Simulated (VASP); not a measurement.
A run of VASP 6.6.1 is set up as follows.

File INCAR:

```
SYSTEM = SnO2
PREC = Accurate
ENCUT = 520
EDIFF = 1E-7
ISMEAR = 0
SIGMA = 0.05
LREAL = .False.
LASPH = .True.
NELM = 60
ALGO = Normal
ISIF = 2
LWAVE = .False.
LCHARG = .False.
NBANDS = 35
```

Contents of KPOINTS:

```
regular mesh
0
Gamma
  6 6 8
  0 0 0
```

The input POSCAR:

```
SnO2
1.0
    4.7201335122      0.0000000000      0.0000000000
    0.0000000000      4.7206343096      0.0000000000
    0.0000000000      0.0000000000      3.1888226875
Sn O
2 4
Direct
    0.5043370621      0.5050091299      0.5000000000
   -0.0043459583      0.0050168105      0.0000000000
    0.2817397811      0.3278487220      0.0000000000
    0.7496803014      0.1349558476      0.5000000000
    0.2182932229      0.8278771306      0.5000000000
    0.7503527026      0.6349274389      0.0000000000
```

Potentials or basis: VASP PAW LDA potentials, release 64 (Sn_d, O).

The run is started by

```sh
$ cat potpaw_LDA.64/Sn_d/POTCAR potpaw_LDA.64/O/POTCAR > POTCAR
$ mpirun -np 1 vasp_std > vasp.out
```

Q: Estimate the largest force.

A: 0.640 eV/Å.

Q: Estimate the band gap on the k mesh.

A: 1.44 eV (least direct gap 1.47 eV).

Stress tensor (GPa, compression positive):
```
-3.63  0.00  0.00
 0.00 -2.00  0.00
 0.00  0.00 -2.34
```

Caveat: the cell differs from its parent crystal (atoms displaced along several vibrational modes); spin-orbit coupling is left out, which moves the levels of the heavy elements. A k mesh can miss the band edges.

Time and hardware: the LDA single point behind this (6 atoms in its input) took 7.3 min of wall time on one MPI rank of Intel Xeon 8259CL. The host was shared with other jobs.
